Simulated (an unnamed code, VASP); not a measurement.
## Two plane-wave programs on HfN

INCAR

```
ALGO     = Normal         # electronic algorithm
EDIFF    = 1E-6           # SCF threshold, eV
ENCUT    = 520            # plane-wave cutoff, eV
GGA      = PE             # functional
ISIF     = 2              # what is computed and relaxed
ISMEAR   = 0              # smearing method
LASPH    = True           # aspherical terms in the spheres
LCHARG   = False          # write CHGCAR
LREAL    = False          # projectors in reciprocal space
LWAVE    = False          # write WAVECAR
NBANDS   = 14             # bands
NELM     = 80             # most SCF steps
PREC     = Accurate       # precision mode
SIGMA    = 0.15           # smearing width, eV
```

File KPOINTS:

```
k-points
0
Gamma
  18 18 18
```

POSCAR

```
HfN
1.0
    0.0000000000      2.4397200000      2.1686400000
    2.4397200000      0.0000000000      2.1686400000
    2.4397200000      2.4397200000      0.0000000000
Hf N
1 1
Direct
    0.0000000000      0.0000000000      0.0000000000
    0.5000000000      0.5000000000      0.5000000000
```

Input for the unnamed code:

```yaml
crystal:
  lattice:
    - [0.0, 2.43972, 2.16864]
    - [2.43972, 0.0, 2.16864]
    - [2.43972, 2.43972, 0.0]
  atoms:
    - { symbol: Hf, position: [0.0, 0.0, 0.0] }
    - { symbol: "N", position: [0.5, 0.5, 0.5] }
basis:
  ecutwfc: 420
kpoints:
  mp_grid: { grid: [18, 18, 18] }
hamiltonian:
  xc: pbe
scf:
  occupations: { method: gaussian, width: 0.15 }
output:
  forces: true
  stress: true
  eigenvalues: true
  write_density: true
  write_potential: true
  elf: true
  volumetric_format: npy
```

Change from the starting cell: strain +0.080 along x and y, -0.040 along z, atoms carried along.

Alike in both runs: task single point; functional PBE; k mesh 18 × 18 × 18; occupations gaussian, width 0.15 eV; no spin polarisation.

```csv
,VASP,unnamed code
version,VASP 6.6.1,unnamed code
potentials or method,"VASP PAW PBE potentials, release 64 (Hf_pv, N)","scalar-relativistic, plane waves, PAW"
plane-wave cutoff (eV),520,420
valence electrons in the cell,15,31
```

```tsv
	VASP	unnamed code	unnamed code less VASP
gap on the k mesh at the Fermi level (eV)	none	none	-
pressure (GPa)	-14.7	-12.8	+1.94
traceless stress, the component that is largest in VASP (GPa)	27.39	27.79	+0.402
```

A gap of «none» marks a metal or a gap that the smearing closes. VASP's potentials hold 15 valence electrons a cell and the unnamed code's 31, so a difference there can come from the potentials and not from the codes.

Spin-orbit coupling is off throughout.

Cost of the runs:

- unnamed code: 19 s of wall time on 1 thread of an Arm Neoverse V1, started by `dft run input.yaml --threads 1 --pin off --max-ram 2560MiB --backend cpu --events-out ev --progress --plain --runs-dir out`.

Each run was timed once on a host shared with other jobs, which can slow it. A run may also have computed things that aren't shown. The unnamed code was a development build.
